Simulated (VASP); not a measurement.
# Ni (I4_1/amd) in VASP: relaxation of cell and atoms with revPBE

Aim: the relaxation of cell and atoms of Ni with revPBE.

All numbers are computed with VASP 6.6.1; they aren't measurements. Logs are shortened: lines on timing, memory, paths and dates and some standing lists are left out, and cuts for length are marked.

## (1) The cell of the first run

It takes space group I4_1/amd (No. 141, tetragonal). Conventional cell: a = 4.382 Å, b = 4.382 Å, c = 2.393 Å, α = 90.00°, β = 90.00°, γ = 90.00°. Ni (site symmetry -4m2) has 10 Ni at 2.27 to 2.83 Å within 3.0 Å.

## (2) Relaxation of cell and atoms, revPBE

INCAR reads:

```
PREC     = Accurate       # precision mode
ENCUT    = 600            # plane-wave cutoff, eV
EDIFF    = 1E-7           # SCF threshold, eV
ISMEAR   = -1             # smearing method
SIGMA    = 0.1            # smearing width, eV
LREAL    = F              # projectors in reciprocal space
LASPH    = T              # aspherical terms in the spheres
NELM     = 60             # most SCF steps
ALGO     = Normal         # electronic algorithm
ISIF     = 3              # what is computed and relaxed
LWAVE    = F              # write WAVECAR
LCHARG   = F              # write CHGCAR
GGA      = RE             # functional
IBRION   = 2              # ionic algorithm
NSW      = 80             # ionic steps
EDIFFG   = -0.01          # ionic threshold
ISYM     = 0
```

KPOINTS reads:

```
regular mesh
0
Gamma
  15 15 10
```

POSCAR reads:

```
Ni
1.0
   -2.1910720922      2.1910720922      1.1963253623
    2.1910720922     -2.1910720922      1.1963253623
    2.1910720922      2.1910720922     -1.1963253623
Ni
2
Direct
    0.0000000000      0.0000000000      0.0000000000
    0.7500000000      0.2500000000      0.5000000000
```

Potentials or basis: VASP PAW PBE potentials, release 64 (Ni).

Run with:

```sh
$ cat potpaw_PBE.64/Ni/POTCAR > POTCAR
$ mpirun -np 1 vasp_std > vasp.out
```

OUTCAR:

```text
PREC = Accurate
   ENCUT = 600
   EDIFF = 1E-7
   ISMEAR = -1
   LREAL = F
   LASPH = T
   NELM = 60
   ISIF = 3
   GGA = RE
   IBRION = 2
   NSW = 80
   EDIFFG = -0.01
   ISYM = 0

 ion  position               nearest neighbor table
   1  0.000  0.000  0.000-   2 2.27   2 2.27   2 2.27   2 2.27   2 2.83   2 2.83   2 2.83   2 2.83

   2  0.750  0.250  0.500-   1 2.27   1 2.27   1 2.27   1 2.27   1 2.83   1 2.83   1 2.83   1 2.83

IMPORTANT INFORMATION: All symmetrisations will be switched off!
NOSYMM: (Re-)initialisation of all symmetry stuff for point group C_1.

----------------------------------------------------------------------------------------

                                     Primitive cell

  volume of cell :      22.9733

  direct lattice vectors                    reciprocal lattice vectors
    -2.191072092  2.191072092  1.196325362     0.000000000  0.228198790  0.417946502
     2.191072092 -2.191072092  1.196325362     0.228198790  0.000000000  0.417946502
     2.191072092  2.191072092 -1.196325362     0.228198790  0.228198790  0.000000000

  length of vectors
     3.321564119  3.321564119  3.321564119     0.476186902  0.476186902  0.322721824

  position of ions in fractional coordinates (direct lattice)
     0.000000000  0.000000000  0.000000000
     0.750000000  0.250000000  0.500000000

  ion indices of the primitive-cell ions
   primitive index   ion index
                 1           1
                 2           2

----------------------------------------------------------------------------------------

 KPOINTS: regular mesh

Automatic generation of k-mesh.
 Grid dimensions read from file:
 generate k-points for:   15   15   10

 Generating k-lattice:

  Cartesian coordinates                     Fractional coordinates (reciprocal lattice)
     0.000000000  0.015213253  0.027863100     0.066666667  0.000000000  0.000000000
     0.015213253  0.000000000  0.027863100     0.000000000  0.066666667  0.000000000
     0.022819879  0.022819879  0.000000000     0.000000000  0.000000000  0.100000000

  Length of vectors
     0.031745793  0.031745793  0.032272182

  Shift w.r.t. Gamma in fractional coordinates (k-lattice)
     0.000000000  0.000000000  0.000000000

 -----------------------------------------------------------------------------
|                                                                             |
|           W    W    AA    RRRRR   N    N  II  N    N   GGGG   !!!           |
|           W    W   A  A   R    R  NN   N  II  NN   N  G    G  !!!           |
|           W    W  A    A  R    R  N N  N  II  N N  N  G       !!!           |
|           W WW W  AAAAAA  RRRRR   N  N N  II  N  N N  G  GGG   !            |
|           WW  WW  A    A  R   R   N   NN  II  N   NN  G    G                |
|           W    W  A    A  R    R  N    N  II  N    N   GGGG   !!!           |
|                                                                             |
|     Your reciprocal lattice and k-lattice belong to different lattice       |
|     classes:                                                                |
|                                                                             |
|        The reciprocal lattice is body-centered tetragonal,                  |
|        whereas your k-lattice is base-centered monoclinic.                  |
|                                                                             |
|     Results are often still useful ...                                      |
|                                                                             |
 -----------------------------------------------------------------------------

 WARNING: IBZKPT: internal override: KBLOWUP is changed to .FALSE.
      ... skipping the blow-up phase ...

 Subroutine IBZKPT returns following result:
 ===========================================

 Found   1126 irreducible k-points:

 Following reciprocal coordinates:
            Coordinates               Weight
  0.000000  0.000000  0.000000      1.000000
  0.066667 -0.000000  0.000000      2.000000
  0.133333 -0.000000  0.000000      2.000000
  0.200000  0.000000  0.000000      2.000000
  0.266667 -0.000000  0.000000      2.000000
  0.333333 -0.000000  0.000000      2.000000
[... 16 lines left out ...]
 -0.066667  0.066667  0.000000      2.000000
 -0.000000  0.133333  0.000000      2.000000
 [... further k-points ...]
   k-points           NKPTS =   1126   k-points in BZ     NKDIM =   1126   number of bands    NBANDS=     14
   number of dos      NEDOS =    301   number of ions     NIONS =      2
   total plane-waves  NPLWV =  21952
   dimension x,y,z NGX =    28 NGY =   28 NGZ =   28
   dimension x,y,z NGXF=    56 NGYF=   56 NGZF=   56
   ions per type =               2
   NGX,Y,Z   is equivalent  to a cutoff of  14.01, 14.01, 14.01 a.u.
   NGXF,Y,Z  is equivalent  to a cutoff of  28.03, 28.03, 28.03 a.u.
 SYSTEM =  unknown system
   PREC   = accura    normal or accurate (medium, high low for compatibility)
   ISTART =      0    job   : 0-new  1-cont  2-samecut
   ICHARG =      2    charge: 1-file 2-atom 10-const
   ISPIN  =      1    spin polarized calculation?
   LNONCOLLINEAR =      F non collinear calculations
   LSORBIT =      F    spin-orbit coupling
   LASPH  =      T    aspherical Exc in radial PAW
   ENCUT  =  600.0 eV  44.10 Ry    6.64 a.u.   6.63  6.63  6.63*2*pi/ulx,y,z
   NELM   =     60;   NELMIN=  2; NELMDL= -5     # of ELM steps
   EDIFF  = 0.1E-06   stopping-criterion for ELM
   LREAL  =      F    real-space projection
   EDIFFG = -.1E-01   stopping-criterion for IOM
   NSW    =     80    number of steps for IOM
   IBRION =      2    ionic relax: 0-MD 1-quasi-New 2-CG
   NFREE  =      1    steps in history (QN), initial steepest desc. (CG)
   ISIF   =      3    stress and relaxation
   ISYM   =      0    0-nonsym 1-usesym 2-fastsym
   POTIM  = 0.5000    time-step for ionic-motion
   TEBEG  =    0.0;   TEEND  =   0.0 temperature during run
   PSTRESS=    0.0 pullay stress
   NELECT =      20.0000    total number of electrons
   NUPDOWN=      -1.0000    fix difference up-down
   EMIN   =  10.00;   EMAX   =-10.00  energy-range for DOS
   EFERMI =   0.00;   METHOD = LEGACY
   ISMEAR =    -1;   SIGMA  =   0.10  broadening in eV -4-tet -1-fermi 0-gaus
   EFERMI_NEDOS =   21; number of points for ismear=-14 and -15
   IALGO  =     38    algorithm
   IMIX   =      4    mixing-type and parameters
     AMIX     =   0.40;   BMIX     =  1.00
     AMIX_MAG =   1.60;   BMIX_MAG =  1.00
  volume/ion in A,a.u.               =      11.49        77.52
  Fermi-wavevector in a.u.,A,eV,Ry     =   1.563186  2.953993 33.246517  2.443550
  Thomas-Fermi vector in A             =   2.665994
   LORBIT       =      0    0 simple, 1 ext, 2 COOP (PROOUT), +10 PAW based schemes
   GGA     = RE    functional components
   LHFCALC =     F    Hartree Fock is set to
   AEXX    =    0.0000 exact exchange contribution
   IVDW    =     0    specifies the selected vdW correction
   LEPSILON=     F    determine dielectric tensor
   LRPA    =     F    only Hartree local field effects (RPA)
 conjugate gradient relaxation of ions
 non-spin polarized calculation
  energy-cutoff  :      600.00
  volume of cell :       22.97
 maximum number of plane-waves:       788
   NGX = 13   NGY = 13   NGZ = 13

--------------------------------------- Ionic step        1  -------------------------------------------

 number of electron      19.9999993 magnetization

 Free energy of the ion-electron system (eV)
  ---------------------------------------------------
  ext. energy  EPLUGINS =         0.00000000
  ---------------------------------------------------
  free energy    TOTEN  =        -9.22414099 eV

  energy without entropy =       -9.09228541  energy(sigma->0) =       -9.15821320

------------------------ aborting loop because EDIFF is reached ----------------------------------------

  FORCE on cell =-STRESS in cart. coord.  units (eV):
  Direction    XX          YY          ZZ          XY          YZ          ZX
  --------------------------------------------------------------------------------------
  -------------------------------------------------------------------------------------
  Total        1.5257102      1.5257102      1.1946134     -0.0027084     -0.0002965     -0.0002961
  in kB      106.4045023    106.4045027     83.3134887     -0.1888879     -0.0206794     -0.0206493
  external PRESSURE =      98.7074979 kB  Pullay stress =       0.0000000 kB
[... 201 lines left out ...]
  energy  without entropy=       -9.1221325499  energy(sigma->0) =       -9.19309476

--------------------------------------- Ionic step        7  -------------------------------------------

 number of electron      20.0000010 magnetization

 Free energy of the ion-electron system (eV)
  ---------------------------------------------------
  ext. energy  EPLUGINS =         0.00000000
  ---------------------------------------------------
  free energy    TOTEN  =        -9.26406072 eV

  energy without entropy =       -9.12179190  energy(sigma->0) =       -9.19292631

 E-fermi :   7.9207     XC(G=0): -12.4537

 val. band max:        7.9204634313   @ k =   0.2667  -0.0667   0.3000
 cond. band min:       7.9213838423   @ k =   0.2000   0.4000   0.5000
 fundamental gap:      0.0009204111
 Fermi energy:         7.9206516968

 k-point     1 :       0.0000    0.0000    0.0000
  band No.  band energies     occupation
      1      -0.2163      2.00000
      2       4.0919      2.00000
      3       4.8965      2.00000
      4       5.1750      2.00000
      5       5.5667      2.00000
      6       7.1940      1.99860
      7       7.1940      1.99860
      8       7.2314      1.99797
      9       7.2315      1.99797
     10       7.9743      0.73816
     11       8.4465      0.01036
     12      14.0848      0.00000
     13      14.0956      0.00000
     14      20.1367      0.00000
[... 375 lines left out ...]
 k-point    24 :      -0.0000    0.1333    0.0000
  band No.  band energies     occupation
      1       0.4030      2.00000
      2       4.3071      2.00000
      3       4.9389      2.00000
      4       5.5442      2.00000
      5       5.7533      2.00000
      6       6.6335      1.99999
      7       6.7420      1.99998
      8       7.1679      1.99892
      9       7.2229      1.99814
     10       7.9143      1.03174
     11       8.3200      0.03621
     12      14.4399      0.00000
     13      14.5445      0.00000
     14      20.9984      0.00000

 [... further k-points ...]
[... 5 lines left out ...]
  --------------------------------------------------------------------------------------
  -------------------------------------------------------------------------------------
  Total       -0.0183901     -0.0183901     -0.0165654     -0.0040881      0.0000532      0.0000533
  in kB       -1.2103534     -1.2103509     -1.0902584     -0.2690590      0.0034995      0.0035088
  external PRESSURE =      -1.1703209 kB  Pullay stress =       0.0000000 kB
[... 17 lines left out ...]
  FREE ENERGIE OF THE ION-ELECTRON SYSTEM (eV)
  ---------------------------------------------------
  free  energy   TOTEN  =        -9.2640607164 eV

  energy  without entropy=       -9.1217918994  energy(sigma->0) =       -9.19292631

 reached required accuracy - stopping structural energy minimisation
```

Wall time 60 min (1 thread of Oxide Virtual Turin-like, shared host); peak memory 0.49 GiB.

What came out:

| Item | Value |
| --- | --- |
| Free energy | -9.2641 eV |
| Relaxed volume | 12.17 Å³/atom |
| Relaxed cell | a = 3.392 Å, b = 3.392 Å, c = 3.391 Å, α = 97.36°, β = 97.36°, γ = 138.07° |
| Space group after relaxing (to 0.1 Å) | I4_1/amd (No. 141) |
| Energy gained by relaxing | 20.0 meV/atom |
| Ionic steps | 7 |
| Pressure after relaxing | -0.1 GPa |
| Band gap on the k mesh | zero (bands 10 and 11 overlap by 0.76 eV) |

Step by step:
```tsv
step	energy change (eV)	largest force (eV/Å)	pressure (GPa)	volume (Å³)
1	0.0000	0.0008	9.87	22.97
2	-0.0192	0.0002	-5.86	25.41
3	-0.0398	0.0002	-0.05	24.33
4	-0.0398	0.0002	0.12	24.30
5	-0.0399	0.0001	0.16	24.30
6	-0.0399	0.0000	0.18	24.30
7	-0.0399	0.0000	-0.12	24.34
```

Final structure:
```yaml
crystal:
  lattice:
    - [-2.23967, 2.23966, 1.21370]
    - [2.23966, -2.23967, 1.21370]
    - [2.23887, 2.23887, -1.21372]
  atoms:
    - { symbol: Ni, position: [0.00001, 0.99999, 0.00000] }
    - { symbol: Ni, position: [0.74999, 0.25001, 0.50000] }
```

Levels at points of the mesh, in eV from the Fermi level:
| k point | band 7 | band 8 | band 9 | band 10 | band 11 | band 12 | band 13 | band 14 |
| --- | --- | --- | --- | --- | --- | --- | --- | --- |
| (0.00, 0.00, 0.00) | -0.73 | -0.69 | -0.69 | 0.05 | 0.53 | 6.16 | 6.17 | 12.22 |
| (0.00, 0.00, 0.50) | -0.97 | -0.97 | -0.36 | -0.36 | -0.16 | -0.16 | 12.00 | 12.00 |

Caveat: the PAW data sets were made with another functional, which shifts forces and pressure a little; the run has no spin polarisation.
